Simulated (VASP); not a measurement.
Input of a VASP 6.6.1 run:

Contents of INCAR:

```
PREC     = Accurate       # precision mode
ENCUT    = 660            # plane-wave cutoff, eV
EDIFF    = 1E-8           # SCF threshold, eV
ISMEAR   = 0              # smearing method
SIGMA    = 0.01           # smearing width, eV
LREAL    = F              # projectors in reciprocal space
LASPH    = T              # aspherical terms in the spheres
NELM     = 120            # most SCF steps
ALGO     = Normal         # electronic algorithm
ISIF     = 3              # what is computed and relaxed
LWAVE    = F              # write WAVECAR
LCHARG   = T              # write CHGCAR
METAGGA  = R2SCAN         # meta-GGA
LMIXTAU  = T            
NBANDS   = 11             # bands
IBRION   = 6              # ionic algorithm
NFREE    = 2            
POTIM    = 0.015          # step
NSW      = 1              # ionic steps
GGA_COMPAT= F
```

The input KPOINTS:

```
Automatic mesh
0
Gamma
  6 6 6
```

The input POSCAR:

```
Mg2Si
1.0
    0.0000000000      3.0322377451      3.0322377451
    3.0322377451      0.0000000000      3.0322377451
    3.0322377451      3.0322377451      0.0000000000
Mg Si
2 1
Direct
    0.2500000000      0.2500000000      0.2500000000
    0.7500000000      0.7500000000      0.7500000000
    0.0000000000      0.0000000000      0.0000000000
```

Potentials or basis: VASP PAW PBE potentials, release 64 (Mg, Si).

Launch:

```sh
$ cat potpaw_PBE.64/Mg/POTCAR potpaw_PBE.64/Si/POTCAR > POTCAR
$ mpirun -np 1 vasp_std > vasp.out
```

Question: Predict the elastic constants C11, C12, C44.

Answer: 177, 54, 67 GPa.

Question: Predict the Voigt bulk modulus.

Answer: 95 GPa.

Question: What does it give for the highest phonon frequency at Γ?

Answer: 355 cm⁻¹.

Clamped-ion elastic tensor (GPa):
```
177  54  54   0   0   0
 54 177  54   0   0   0
 54  54 177   0   0   0
  0   0   0  77   0   0
  0   0   0   0  77   0
  0   0   0   0   0  77
```

On the elastic constants: the cell is under a pressure of 9.7 GPa, the mean of the first three numbers on OUTCAR's first "in kB" line. By convention, VASP's IBRION = 6 tables give the curvature of the energy in logarithmic strain, while the moduli and stability follow from the slopes of stress against strain. In a stressed cell the two differ by the pressure in the nine constants of the upper-left block (C11, C12, …, C33). So 9.7 GPa was added to those nine, and the others, such as C44, are unchanged. That makes C11 177 GPa in place of 167, and the Voigt bulk modulus 95 GPa in place of 86.

Caveat: the cell is under stress, which shifts elastic constants; the PAW data sets were made with another functional, which shifts forces and pressure a little.

Timing: the r2SCAN elastic-constant run behind this (3 atoms in its input) took 52 min of wall time on one MPI rank of virtual AMD Turin. The host was shared, so the time is rough.
